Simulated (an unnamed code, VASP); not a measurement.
**One calculation of CrSi8Mo3, two programs**

```
CELL_PARAMETERS angstrom
4.50967 0.00000 0.00000
0.00000 4.50967 0.00000
0.00000 0.00000 7.79690
ATOMIC_POSITIONS crystal
Cr 0.00000 0.00000 0.00000
Si 0.00000 0.00000 0.67030
Si 0.00000 0.50000 0.16155
Si 0.50000 0.00000 0.16155
Si 0.50000 0.50000 0.66578
Si 0.00000 0.00000 0.32970
Si 0.00000 0.50000 0.83845
Si 0.50000 0.00000 0.83845
Si 0.50000 0.50000 0.33422
Mo 0.00000 0.50000 0.50000
Mo 0.50000 0.00000 0.50000
Mo 0.50000 0.50000 0.00000
```

Alike in both runs: task single point; functional PBEsol; k mesh 8 × 8 × 6; occupations gaussian, width 0.1 eV; no spin polarisation.

|  | VASP | unnamed code |
| --- | --- | --- |
| version | VASP 6.6.1 | unnamed code |
| potentials or method | VASP PAW PBE potentials, release 64 (Cr_pv, Si, Mo_sv) | scalar-relativistic, plane waves, PAW |
| plane-wave cutoff (eV) | 500 | 420 |
| valence electrons in the cell | 86 | 88 |

The unnamed code gave:

| Quantity | Value |
| --- | --- |
| gap on the k mesh at the Fermi level (eV) | none |
| pressure (GPa) | -4.9 |
| rms of the force components (eV/Å) | 0.021 |

Task: Estimate VASP's values.

Result: gap on the k mesh at the Fermi level (eV): none; pressure (GPa): -4.6; rms of the force components (eV/Å): 0.020.

VASP's potentials were made for PBE, not for PBEsol. Atom by atom the forces differ by 0.003 eV/Å (rms over components). A gap of «none» marks a metal or a gap that the smearing closes. VASP's potentials hold 86 valence electrons a cell and the unnamed code's 88, so a difference there can come from the potentials and not from the codes.

Cost of the runs:

- unnamed code: 129 s of wall time on 1 thread of an Intel Xeon Platinum 8488C (Sapphire Rapids), started by `dft run input.yaml --threads 1 --pin off --max-ram 2560MiB --backend cpu --events-out ev --progress --plain --runs-dir out`.

Each run was timed once on a shared host, so it is rough. A time includes anything else that the run computed. The unnamed code was a development build. These times show the scale of the cost.
